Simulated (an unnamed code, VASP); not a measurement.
Two plane-wave programs on SiO2

INCAR

```
SYSTEM = SiO2
PREC = Accurate ; ENCUT = 1340
EDIFF = 1E-6 ; ISMEAR = 0
SIGMA = 0.05 ; LREAL = .FALSE.
LASPH = .TRUE. ; NELM = 120
ALGO = Normal ; ISIF = 2
LWAVE = .FALSE. ; LCHARG = .TRUE.
LELF = .TRUE. ; LVHAR = .TRUE.
NBANDS = 25 ; GGA_COMPAT = .FALSE.
```

File KPOINTS:

```
regular mesh
0
G
  6 6 8
  0 0 0
```

POSCAR

```
SiO2
1.0
    4.2798000000      0.0000000000      0.0000000000
    0.0000000000      4.2798000000      0.0000000000
    0.0000000000      0.0000000000      2.4058000000
Si O
2 4
Direct
    0.5000000000      0.5000000000      0.5000000000
    0.0000000000      0.0000000000      0.0000000000
    0.6944252994      0.6944252994      0.0000000000
    0.1944252994      0.8055747006      0.5000000000
    0.3055747006      0.3055747006      0.0000000000
    0.8055747006      0.1944252994      0.5000000000
```

Input for the unnamed code:

```yaml
crystal:
  lattice:
    - [4.2798, 0.0, 0.0]
    - [0.0, 4.2798, 0.0]
    - [0.0, 0.0, 2.4058]
  atoms:
    - { symbol: Si, position: [0.5, 0.5, 0.5] }
    - { symbol: Si, position: [0.0, 0.0, 0.0] }
    - { symbol: O, position: [0.6944252994, 0.6944252994, 0.0] }
    - { symbol: O, position: [0.1944252994, 0.8055747006, 0.5] }
    - { symbol: O, position: [0.3055747006, 0.3055747006, 0.0] }
    - { symbol: O, position: [0.8055747006, 0.1944252994, 0.5] }
basis:
  ecutwfc: 520.0
kpoints:
  mp_grid: { grid: [6, 6, 8] }
hamiltonian:
  xc: lda
  pseudopotentials: { kind: paw, paw: { folder: soft_1 } }
scf:
  occupations: { method: gaussian, width: 0.05 }
output:
  forces: true
  stress: true
  eigenvalues: true
```

Alike in both runs: task single point; functional LDA; k mesh 6 × 6 × 8; occupations gaussian, width 0.05 eV; no spin polarisation.

```csv
,VASP,unnamed code
version,VASP 6.6.1,unnamed code
potentials or method,"VASP PAW LDA potentials, release 64 (Si, O_h)","scalar-relativistic, plane waves, PAW"
plane-wave cutoff (eV),1340,520
valence electrons in the cell,32,32
```

```csv
,VASP,unnamed code,unnamed code less VASP
gap on the k mesh at the Fermi level (eV),6.66,6.65,-0.010
least direct gap on the mesh (eV),6.66,6.65,-0.010
pressure (GPa),26.7,26.1,-0.66
"traceless stress, the component that is largest in VASP (GPa)",56.59,56.15,-0.443
rms of the force components (eV/Å),0.123,0.144,+0.0219
```

The unnamed code warns that its potentials were made for another functional, while VASP's fit it. LDA's correlation is that of Perdew and Zunger in VASP and of Perdew and Wang (1992) in the unnamed code. Atom by atom the forces differ by 0.022 eV/Å (rms over components).

Cost of the runs:

- unnamed code: 4 s of wall time on 2 threads of an Arm Neoverse N1, started by `dft run input.yaml --threads 2 --pin off --max-ram 4096MiB --backend cpu --events-out ev --progress --plain --runs-dir out`.

Each time is that of a single run on a shared host, so it is rough. A run may also have computed things that aren't shown. The unnamed code was a development build.
